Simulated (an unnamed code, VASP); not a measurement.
**Zr27H2CO56 in VASP and in the unnamed code**

```xyz
86
Lattice="10.7975 0.0000 0.0000 5.3988 9.3509 0.0000 0.0000 0.0000 22.8468" Properties=species:S:1:pos:R:3 pbc="T T T"
Zr    1.7996    1.0390    3.2347
Zr    5.3988    1.0390    3.2347
Zr    8.9979    1.0390    3.2347
Zr    3.5992    4.1560    3.2347
Zr    7.1983    4.1560    3.2347
Zr   10.7975    4.1560    3.2347
Zr    5.3988    7.2729    3.2347
Zr    8.9979    7.2729    3.2347
Zr   12.5971    7.2729    3.2347
Zr   10.7876    2.0838    6.1061
Zr    3.6083    2.0781    6.1079
Zr    7.2313    2.1132    6.1660
Zr   12.5875    5.1933    6.1372
Zr    5.4062    5.1907    6.1014
Zr    8.9840    5.1495    6.1653
Zr   14.3934    8.3208    6.1356
Zr    7.2026    8.3046    6.1076
Zr   10.7672    8.3293    6.1307
Zr   -0.0104   -0.0526    9.0342
Zr    3.5826    0.0099    9.0094
Zr    7.1836   -0.0424    9.0856
Zr    1.8389    3.1473    9.0380
Zr    5.3489    3.0843    9.0452
Zr    9.1772    3.0177    9.1824
Zr    3.6825    6.1850    8.9545
Zr    7.2012    6.2954    9.0441
Zr   10.8300    6.2691    9.0872
O     1.8163    1.0328    9.8048
O     5.4105    1.0313    9.8010
O     9.0214    0.8494    9.7873
O     3.5583    4.1538    9.8089
O     6.5675    4.5234   10.2659
O    10.9684    4.2302    9.7790
O     5.3801    7.3084    9.8102
O     9.0105    7.2677    9.8008
O    12.4664    7.3492    9.8946
O    10.7975    2.0780    3.9694
O     3.5992    2.0780    3.9694
O     7.1983    2.0780    3.9694
O    12.5971    5.1950    3.9694
O     5.3988    5.1950    3.9694
O     8.9979    5.1950    3.9694
O    14.3967    8.3119    3.9694
O     7.1983    8.3119    3.9694
O    10.7975    8.3119    3.9694
O    -0.0148    0.0045    6.9004
O     3.5667    0.0183    6.8773
O     7.2170    0.1296    6.9602
O     1.7867    3.1268    6.9040
O     5.4054    3.0837    6.8655
O     9.0410    3.0927    6.7732
O     3.6473    6.2067    6.7832
O     7.2305    6.2467    6.8652
O    10.6932    6.1533    6.9615
O     1.7964    1.0416    5.3803
O     5.3919    1.0157    5.3872
O     9.0045    1.0074    5.3675
O     3.5896    4.1320    5.3838
O     7.1868    4.1630    5.3845
O    10.8287    4.1662    5.3677
O     5.4147    7.2924    5.3827
O     9.0150    7.2904    5.3865
O    12.5519    7.2985    5.4604
O    10.7893    2.0785    8.3410
O     3.6198    2.0799    8.2966
O     7.2641    2.3479    8.4634
O    12.6702    5.3053    8.2572
O     5.4074    5.1901    8.2463
O     8.7925    5.0021    8.4640
O    14.3402    8.1955    8.2570
O     7.2062    8.2955    8.2975
O    10.7875    8.3187    8.2467
O     0.0000    0.0000    2.5000
O     3.5992    0.0000    2.5000
O     7.1983    0.0000    2.5000
O     1.7996    3.1170    2.5000
O     5.3988    3.1170    2.5000
O     8.9979    3.1170    2.5000
O     3.5992    6.2340    2.5000
O     7.1983    6.2340    2.5000
O    10.7975    6.2340    2.5000
O     8.7019    3.2575   11.1823
O     8.1359    2.9197   13.3293
C     8.8495    2.6895   12.3770
H     9.6989    1.9734   12.4207
H     7.1768    4.1690   10.9567
```

Alike in both runs: task single point; functional PBE; dispersion D4; k mesh 1 × 1 × 1; occupations gaussian, width 0.03 eV; no spin polarisation.

```csv
,VASP,unnamed code
version,VASP 6.6.1,unnamed code
potentials or method,"VASP PAW PBE potentials, release 64 (Zr_sv, O, C, H)","scalar-relativistic, plane waves, PAW"
plane-wave cutoff (eV),520,420
valence electrons in the cell,666,666
```

VASP gave:

* rms of the force components (eV/Å): 0.143

Problem. Which values does the unnamed code return?

Solution. rms of the force components (eV/Å): 0.138.

The k mesh is coarse, so the values compare programs but aren't converged.

Cost of the runs:

|  | VASP | unnamed code |
| --- | --- | --- |
| wall time | not given | 3.7 s |
| run on | 4 cores (one MPI rank each) | 4 threads |
| processor | Intel Xeon Platinum 8259CL (Skylake/Cascade Lake) | AMD EPYC 7R13 (Zen 3) |
| GPUs | none | 1 NVIDIA H100 GPU |
| launch command | `mpirun -np 4 vasp_gam > vasp.out` | not recorded |

Each time is that of a single run on a host shared with other jobs, which can slow it. A time includes anything else that the run computed. The unnamed code was a development build.
